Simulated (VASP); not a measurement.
Here is a VASP 6.6.1 calculation.

Contents of INCAR:

```
ALGO = Normal
EDIFF = 1E-6
ENCUT = 520
GGA = PE
ISIF = 2
ISMEAR = 0
LASPH = T
LCHARG = F
LREAL = F
LWAVE = F
NBANDS = 26
NELM = 100
PREC = Accurate
SIGMA = 0.1
```

File KPOINTS:

```
k-points
0
Gamma
  12 12 12
```

Contents of POSCAR:

```
TiB2N3
1.0
    2.4434981784      1.4107543311      3.3389292717
   -2.4434981784      1.4107543311      3.3389292717
    0.0000000000     -2.8215086621      3.3389292717
Ti B N
1 2 3
Direct
    0.0000000000      0.0000000000      0.0000000000
    0.7966746776      0.7966746776      0.7966746776
    0.2033253224      0.2033253224      0.2033253224
    0.5000000000      0.0000000000      0.0000000000
    0.0000000000      0.5000000000      0.0000000000
    0.0000000000      0.0000000000      0.5000000000
```

Potentials or basis: VASP PAW PBE potentials, release 64 (Ti_sv, B, N).

Run with:

```sh
$ cat potpaw_PBE.64/Ti_sv/POTCAR potpaw_PBE.64/B/POTCAR potpaw_PBE.64/N/POTCAR > POTCAR
$ mpirun -np 1 vasp_std > vasp.out
```

Predict the band gap on the k mesh.

zero (an odd number of electrons rules out a gap without spin polarisation).

Predict the largest force.

0.018 eV/Å.

Stress tensor (GPa, compression positive):
```
0.14 0.00 0.00
0.00 0.14 0.00
0.00 0.00 0.31
```

Caveat: an odd number of electrons without spin polarisation forces a metal; a magnetic or distorted state may lie lower.

Timing: the PBE single point behind this (6 atoms in its input) took 12 min of wall time on one MPI rank of Intel Xeon 8259CL. The host was shared, so the time is rough.
